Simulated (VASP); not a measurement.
A run of VASP 6.6.1 is set up as follows.

INCAR

```
PREC = Accurate
ENCUT = 500
EDIFF = 1E-6
ISMEAR = 0
SIGMA = 0.2
LREAL = F
LASPH = T
NELM = 120
ALGO = Normal
ISIF = 2
LWAVE = F
LCHARG = T
GGA = PE
LELF = T
LVHAR = T
NBANDS = 38
GGA_COMPAT = F
```

File KPOINTS:

```
Automatic mesh
0
Gamma
  3 3 3
```

Contents of POSCAR:

```
Sc4As3
1.0
    5.4059837063      0.0000000000      0.0000000000
    0.0000000000      5.4059837063      0.0000000000
    0.0000000000      0.0000000000      5.4059837063
Sc As
4 3
Direct
    0.0000000000      0.0000000000      0.0000000000
    0.5000000000      0.0000000000      0.5000000000
    0.5000000000      0.5000000000      0.0000000000
    0.0000000000      0.5000000000      0.5000000000
    0.5000000000      0.0000000000      0.0000000000
    0.0000000000      0.5000000000      0.0000000000
    0.0000000000      0.0000000000      0.5000000000
```

Potentials or basis: VASP PAW PBE potentials, release 64 (Sc_sv, As).

Run with:

```bash
$ cat potpaw_PBE.64/Sc_sv/POTCAR potpaw_PBE.64/As/POTCAR > POTCAR
$ mpirun -np 1 vasp_std > vasp.out
```

Problem. Estimate the band gap on the k mesh.

Solution. Zero (an odd number of electrons rules out a gap without spin polarisation).

Problem. Predict the pressure.

Solution. -0.1 GPa.

Caveat: the k points lie up to 0.39 Å⁻¹ apart, too coarse for converged energies and pressures of a metal; the cell differs from its parent crystal (atoms taken out); an odd number of electrons without spin polarisation forces a metal; a magnetic or distorted state may lie lower.

Cost: the PBE single point behind this (7 atoms in its input) needed 41 s of wall time on one MPI rank of Intel Xeon (Emerald Rapids). The host was shared, so the time is rough.
